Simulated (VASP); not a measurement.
# AlP in VASP: further runs, part 2 of 2

VASP 6.6.1. The steps go on from the part before.

### Step 4. Single point, PBE+D3(BJ) (layers slid over each other)

INCAR

```
SYSTEM = AlP
  ALGO = Normal
  DIPOL = 0.5 0.5 0.380
  EDIFF = 1E-6
  ENCUT = 400
  GGA = PE
  GGA_COMPAT = .FALSE.
  IDIPOL = 3
  ISIF = 2
  ISMEAR = 0
  IVDW = 12
  LASPH = .TRUE.
  LCHARG = .FALSE.
  LDIPOL = .TRUE.
  LREAL = .FALSE.
  LWAVE = .FALSE.
  NBANDS = 16
  NELM = 120
  NELMDL = -8
  PREC = Accurate
  SIGMA = 0.05
```

KPOINTS

```
k-points
0
G
  9 9 1
  0 0 0
```

POSCAR

```
AlP
1.0
    3.9268568308      0.0000000000      0.0000000000
   -1.9634284154      3.4007577725      0.0000000000
    0.0000000000      0.0000000000     17.5035491357
Al P
2 2
Direct
    0.3333333333      0.6666666667      0.2570907172
    0.5555555556      0.4444444444      0.5028565635
    0.6666666667      0.3333333333      0.2571921005
    0.8888888889      0.1111111111      0.5029579468
```

Potentials or basis: VASP PAW PBE potentials, release 64 (Al, P).

Run with:

```console
$ cat potpaw_PBE.64/Al/POTCAR potpaw_PBE.64/P/POTCAR > POTCAR
$ mpirun -np 1 vasp_std > vasp.out
```

OUTCAR:

```text
SYSTEM = AlP
   EDIFF = 1E-6
   ENCUT = 400
   GGA = PE
   ISIF = 2
   ISMEAR = 0
   IVDW = 12
   LASPH = .TRUE.
   LREAL = .FALSE.
   NELM = 120
   NELMDL = -8
   PREC = Accurate
 IVDW          = 12

 ion  position               nearest neighbor table
   1  0.333  0.667  0.257-   3 2.27   3 2.27   3 2.27
   2  0.556  0.444  0.503-   4 2.27   4 2.27   4 2.27
   3  0.667  0.333  0.257-   1 2.27   1 2.27   1 2.27
   4  0.889  0.111  0.503-   2 2.27   2 2.27   2 2.27

  LATTYP: Found a hexagonal cell.
 ALAT       =     3.9268568308
 C/A-ratio  =     4.4573942697

  Lattice vectors:

 A1 = (   3.9268568308,   0.0000000000,   0.0000000000)
 A2 = (  -1.9634284154,   3.4007577725,   0.0000000000)
 A3 = (   0.0000000000,   0.0000000000,  17.5035491357)

Analysis of symmetry for initial positions (statically):
=====================================================================
 Subroutine PRICEL returns:
 Original cell was already a primitive cell.

 Routine SETGRP: Setting up the symmetry group for a
 hexagonal supercell.

 Subroutine GETGRP returns: Found  2 space group operations
[... 182 lines left out ...]
      1     -12.5555      2.00000
      2     -12.4010      2.00000
      3      -4.1972      2.00000
      4      -3.3546      2.00000
      5      -2.8662      2.00000
      6      -2.8656      2.00000
[... 433 lines left out ...]
      3      -6.9648      2.00000
      4      -6.8321      2.00000
      5      -5.0461      2.00000
      6      -4.9092      2.00000
[... 8 lines left out ...]
     15       4.5740      0.00000
     16       4.8358      0.00000

 [... further k-points ...]

------------------------ aborting loop because EDIFF is reached ----------------------------------------

 vacuum level on the upper side and lower side of the slab       (xc-potential included)        -0.055        -0.182

 Edisp (eV)   -0.65142

 E8    (eV) :    -0.2757

  FORCE on cell =-STRESS in cart. coord.  units (eV):
  Direction    XX          YY          ZZ          XY          YZ          ZX
  --------------------------------------------------------------------------------------
  -------------------------------------------------------------------------------------
  Total      -0.12197    -0.17912    -0.56178    -0.04949    -0.09745     0.16878
  in kB      -0.83602    -1.22773    -3.85062    -0.33924    -0.66793     1.15689
  external pressure =       -1.97 kB  Pullay stress =        0.00 kB

 VOLUME and BASIS-vectors are now :
 -----------------------------------------------------------------------------
  energy-cutoff  :      400.00
  volume of cell :      233.75
      direct lattice vectors                 reciprocal lattice vectors
     3.926856831  0.000000000  0.000000000     0.254656598  0.147026055  0.000000000
    -1.963428415  3.400757772  0.000000000     0.000000000  0.294052110  0.000000000
     0.000000000  0.000000000 17.503549136     0.000000000  0.000000000  0.057131270

 POSITION                                       TOTAL-FORCE (eV/Angst)
 -----------------------------------------------------------------------------------
     -0.00000      2.26717      4.50000         0.016845     -0.009725      0.082114
      1.30895      1.51145      8.80177         0.006679     -0.003856     -0.103051
      1.96343      1.13359      4.50177        -0.056120      0.032401      0.043561
      3.27238      0.37786      8.80355         0.032597     -0.018820     -0.022624
 -----------------------------------------------------------------------------------
    total drift:                                0.000169     -0.000098     -0.000231

  FREE ENERGIE OF THE ION-ELECTRON SYSTEM (eV)
  ---------------------------------------------------
  free  energy   TOTEN  =       -19.3352217788 eV

  energy  without entropy=      -19.3352217788  energy(sigma->0) =      -19.33522178

 vacuum level on the upper side and lower side of the slab         3.466         3.336
```

OSZICAR:

```text
N       E                     dE             d eps       ncg     rms          rms(c)
DAV:   1     0.596740100082E+02    0.59674E+02   -0.42921E+03   800   0.577E+02
DAV:   2    -0.125233739421E+02   -0.72197E+02   -0.65618E+02  1208   0.115E+02
DAV:   3    -0.197375206588E+02   -0.72141E+01   -0.71402E+01  1120   0.380E+01
[... 15 lines left out ...]
DAV:  19    -0.186837142216E+02   -0.74611E-04   -0.16997E-06  1056   0.451E-03    0.418E-03
DAV:  20    -0.186837916672E+02   -0.77446E-04   -0.38796E-06  1008   0.576E-03    0.163E-03
DAV:  21    -0.186837991830E+02   -0.75158E-05   -0.25549E-07   912   0.179E-03    0.615E-04
DAV:  22    -0.186838020125E+02   -0.28295E-05   -0.12704E-07   856   0.111E-03    0.257E-04
DAV:  23    -0.186838023203E+02   -0.30777E-06   -0.16103E-08   920   0.467E-04
   1 F= -.19335222E+02 E0= -.19335222E+02  d E =-.869131E-13
```

Wall time 2.6 min (1 thread of Intel Xeon 8481C, shared host); peak memory 0.31 GiB.

What came out:

| Quantity | Value |
| --- | --- |
| Free energy | -19.3352 eV |
| Largest force | 0.103 eV/Å |
| Band gap on the k mesh | 2.12 eV (least direct gap 2.28 eV) |
| Dispersion energy per atom | -0.163 eV |

Forces in eV/Å, atoms in the order of the input:
```
Al   0.017 -0.010  0.082
Al   0.007 -0.004 -0.103
P   -0.056  0.032  0.044
P    0.033 -0.019 -0.023
```

Levels at points of the mesh, in eV from the valence-band top:
```csv
k point,band 4,band 5,band 6,band 7,band 8,band 9,band 10,band 11,band 12,band 13
"(0.00, 0.00, 0.00)",-1.60,-1.11,-1.11,-0.99,-0.98,2.12,2.53,4.34,4.40,4.41
```

Caveat: the cell differs from its parent crystal (layers slid over each other).

### Step 5. Single point, PBE+D3(BJ) (layers slid over each other)

INCAR

```
SYSTEM = AlP
  PREC = Accurate
  ENCUT = 400
  EDIFF = 1E-6
  ISMEAR = 0
  SIGMA = 0.05
  LREAL = .False.
  LASPH = .True.
  NELM = 120
  ALGO = Normal
  ISIF = 2
  LWAVE = .False.
  LCHARG = .True.
  LDIPOL = .True.
  IDIPOL = 3
  DIPOL = 0.5 0.5 0.409
  GGA = PE
  IVDW = 12
  LELF = .True.
  LVHAR = .True.
  LVACPOTAV = .True.
  NBANDS = 16
  GGA_COMPAT = .False.
  NELMDL = -8
```

KPOINTS

```
Automatic mesh
0
Gamma
  9 9 1
  0 0 0
```

POSCAR

```
AlP
1.0
    3.9268568308      0.0000000000      0.0000000000
   -1.9634284154      3.4007577725      0.0000000000
    0.0000000000      0.0000000000     17.5035491357
Al P
2 2
Direct
    0.3333333333      0.6666666667      0.2570907172
    1.2222222222     -0.2222222222      0.5599878340
    0.6666666667      0.3333333333      0.2571921005
    1.5555555556     -0.5555555556      0.5600892173
```

Potentials or basis: VASP PAW PBE potentials, release 64 (Al, P).

Run with:

```console
$ cat potpaw_PBE.64/Al/POTCAR potpaw_PBE.64/P/POTCAR > POTCAR
$ mpirun -np 1 vasp_std > vasp.out
```

OUTCAR:

```text
SYSTEM = AlP
   PREC = Accurate
   ENCUT = 400
   EDIFF = 1E-6
   ISMEAR = 0
   LREAL = .False.
   LASPH = .True.
   NELM = 120
   ISIF = 2
   GGA = PE
   IVDW = 12
   NELMDL = -8
 IVDW          = 12

 ion  position               nearest neighbor table
   1  0.333  0.667  0.257-   3 2.27   3 2.27   3 2.27
   2  0.222  0.778  0.560-   4 2.27   4 2.27   4 2.27
   3  0.667  0.333  0.257-   1 2.27   1 2.27   1 2.27
   4  0.556  0.444  0.560-   2 2.27   2 2.27   2 2.27

[... 664 lines left out ...]
  Direction    XX          YY          ZZ          XY          YZ          ZX
  --------------------------------------------------------------------------------------
  -------------------------------------------------------------------------------------
  Total      -0.13646    -0.14115    -0.28462    -0.00406     0.01781    -0.03085
  in kB      -0.93535    -0.96746    -1.95089    -0.02780     0.12209    -0.21147
  external pressure =       -1.28 kB  Pullay stress =        0.00 kB

 VOLUME and BASIS-vectors are now :
 -----------------------------------------------------------------------------
  energy-cutoff  :      400.00
  volume of cell :      233.75
      direct lattice vectors                 reciprocal lattice vectors
     3.926856831  0.000000000  0.000000000     0.254656598  0.147026055  0.000000000
    -1.963428415  3.400757772  0.000000000     0.000000000  0.294052110  0.000000000
     0.000000000  0.000000000 17.503549136     0.000000000  0.000000000  0.057131270

 POSITION                                       TOTAL-FORCE (eV/Angst)
 -----------------------------------------------------------------------------------
     -0.00000      2.26717      4.50000         0.001079     -0.000623      0.025846
     -0.65448      2.64503      9.80177         0.000862     -0.000498     -0.024996
      1.96343      1.13359      4.50177         0.004789     -0.002765      0.022894
      1.30895      1.51145      9.80355        -0.006730      0.003886     -0.023744
 -----------------------------------------------------------------------------------
    total drift:                               -0.000070      0.000040     -0.000087

  FREE ENERGIE OF THE ION-ELECTRON SYSTEM (eV)
  ---------------------------------------------------
  free  energy   TOTEN  =       -19.2375084748 eV

  energy  without entropy=      -19.2375084748  energy(sigma->0) =      -19.23750847

 vacuum level on the upper side and lower side of the slab         3.501         3.496
```

OSZICAR:

```text
N       E                     dE             d eps       ncg     rms          rms(c)
DAV:   1     0.592908876650E+02    0.59291E+02   -0.42826E+03   800   0.577E+02
DAV:   2    -0.127102961251E+02   -0.72001E+02   -0.65588E+02  1224   0.115E+02
DAV:   3    -0.197716757488E+02   -0.70614E+01   -0.69900E+01  1104   0.379E+01
[... 14 lines left out ...]
DAV:  18    -0.186637313763E+02   -0.77000E-04   -0.51440E-06  1152   0.103E-02    0.467E-03
DAV:  19    -0.186637772026E+02   -0.45826E-04   -0.15483E-06  1064   0.521E-03    0.408E-03
DAV:  20    -0.186638021615E+02   -0.24959E-04   -0.10451E-06  1024   0.358E-03    0.674E-04
DAV:  21    -0.186638052317E+02   -0.30702E-05   -0.10012E-07   896   0.108E-03    0.321E-04
DAV:  22    -0.186638060465E+02   -0.81478E-06   -0.54336E-08   888   0.796E-04
   1 F= -.19237508E+02 E0= -.19237508E+02  d E =-.140109E-12
```

stdout:

```text
POSCAR found type information on POSCAR AlP
 POSCAR found :  2 types and       4 ions
 scaLAPACK will be used
 LDA part: xc-table for (Slater+PW92), standard interpolation
 POSCAR, INCAR and KPOINTS ok, starting setup
 FFT: planning ... GRIDC
 FFT: planning ... GRID_SOFT
 FFT: planning ... GRID
 WAVECAR not read
 entering main loop
 -----------------------------------------------------------------------------
|                                                                             |
|           W    W    AA    RRRRR   N    N  II  N    N   GGGG   !!!           |
|           W    W   A  A   R    R  NN   N  II  NN   N  G    G  !!!           |
|           W    W  A    A  R    R  N N  N  II  N N  N  G       !!!           |
|           W WW W  AAAAAA  RRRRR   N  N N  II  N  N N  G  GGG   !            |
|           WW  WW  A    A  R   R   N   NN  II  N   NN  G    G                |
|           W    W  A    A  R    R  N    N  II  N    N   GGGG   !!!           |
|                                                                             |
|     Did not find any points to average over, which means that no vacuum     |
|     field-free region was found. Please increase the size of  your cell     |
|     in the dimension of the dipole correction to obtain accurate            |
|     workfunction values.                                                    |
|                                                                             |
 -----------------------------------------------------------------------------
```

Wall time 2.3 min (1 thread of Intel Xeon 8481C, shared host); peak memory 0.31 GiB.

Results:

```yaml
Free_energy: -19.2375 eV
Largest_force: 0.026 eV/Å
Band_gap_on_the_k_mesh: 2.20 eV (least direct gap 2.44 eV)
Dispersion_energy_per_atom: -0.143 eV
```

Forces in eV/Å, atoms in the order of the input:
```
Al   0.001 -0.001  0.026
Al   0.001  0.000 -0.025
P    0.005 -0.003  0.023
P   -0.007  0.004 -0.024
```

Levels at points of the mesh, in eV from the valence-band top:
| k point | band 5 | band 6 | band 7 | band 8 | band 9 | band 10 | band 11 | band 12 |
| --- | --- | --- | --- | --- | --- | --- | --- | --- |
| (0.00, 0.00, 0.00) | -1.00 | -1.00 | -0.99 | -0.99 | 2.20 | 2.47 | 4.28 | 4.51 |

Caveat: the cell differs from its parent crystal (layers slid over each other).

### Step 6. Single point, PBE+D3(BJ) (layers slid over each other)

INCAR

```
ALGO     = Normal         # electronic algorithm
DIPOL    = 0.5 0.5 0.365
EDIFF    = 1E-6           # SCF threshold, eV
ENCUT    = 400            # plane-wave cutoff, eV
GGA      = PE             # functional
GGA_COMPAT= False        
IDIPOL   = 3            
ISIF     = 2              # what is computed and relaxed
ISMEAR   = 0              # smearing method
IVDW     = 12             # dispersion correction
LASPH    = True           # aspherical terms in the spheres
LCHARG   = False          # write CHGCAR
LDIPOL   = True         
LREAL    = False          # projectors in reciprocal space
LWAVE    = False          # write WAVECAR
NBANDS   = 16             # bands
NELM     = 120            # most SCF steps
NELMDL   = -8           
PREC     = Accurate       # precision mode
SIGMA    = 0.05           # smearing width, eV
```

KPOINTS

```
k-points
0
Gamma
  9 9 1
```

POSCAR

```
AlP
1.0
    3.9268568308      0.0000000000      0.0000000000
   -1.9634284154      3.4007577725      0.0000000000
    0.0000000000      0.0000000000     17.5035491357
Al P
2 2
Direct
    0.3333333333      0.6666666667      0.2570907172
    0.8888888889      0.1111111111      0.4725769902
    0.6666666667      0.3333333333      0.2571921005
    1.2222222222     -0.2222222222      0.4726783735
```

Potentials or basis: VASP PAW PBE potentials, release 64 (Al, P).

Run with:

```console
$ cat potpaw_PBE.64/Al/POTCAR potpaw_PBE.64/P/POTCAR > POTCAR
$ mpirun -np 1 vasp_std > vasp.out
```

Wall time 2.5 min (1 thread of Intel Xeon 8481C, shared host); peak memory 0.31 GiB.

The run converged. Its results:

```yaml
Free_energy: -19.4299 eV
Largest_force: 0.199 eV/Å
Band_gap_on_the_k_mesh: 1.82 eV
Dispersion_energy_per_atom: -0.179 eV
```

Forces on the atoms (eV/Å):
```
Al  -0.040  0.023  0.194
Al  -0.057  0.033 -0.144
P    0.018 -0.010 -0.030
P    0.079 -0.046 -0.019
```

Levels at points of the mesh, in eV from the valence-band top:
| k point | band 4 | band 5 | band 6 | band 7 | band 8 | band 9 | band 10 | band 11 | band 12 | band 13 |
| --- | --- | --- | --- | --- | --- | --- | --- | --- | --- | --- |
| (0.00, 0.00, 0.00) | -1.39 | -1.25 | -1.24 | -1.06 | -1.03 | 2.06 | 2.49 | 4.20 | 4.24 | 4.33 |

Caveat: the cell differs from its parent crystal (layers slid over each other).

### Step 7. The runs side by side

| cell | gap on the mesh (eV) | largest force (eV/Å) |
| --- | --- | --- |
| as given, atomic positions A | 1.66 | 0.15 |
| as given, atomic positions B | 2.01 | 0.16 |
| as given, atomic positions C | 2.12 | 0.10 |
| as given, atomic positions D | 2.20 | 0.03 |
| as given, atomic positions E | 1.82 | 0.20 |

Alike in all rows: task single point; level PBE+D3(BJ); potentials or basis VASP PAW PBE potentials, release 64 (Al, P); no spin polarisation; k mesh 9 × 9 × 1; cutoff (eV) 400; smearing gaussian 0.05 eV.

Absolute energies hang on the potentials; compare differences alone.
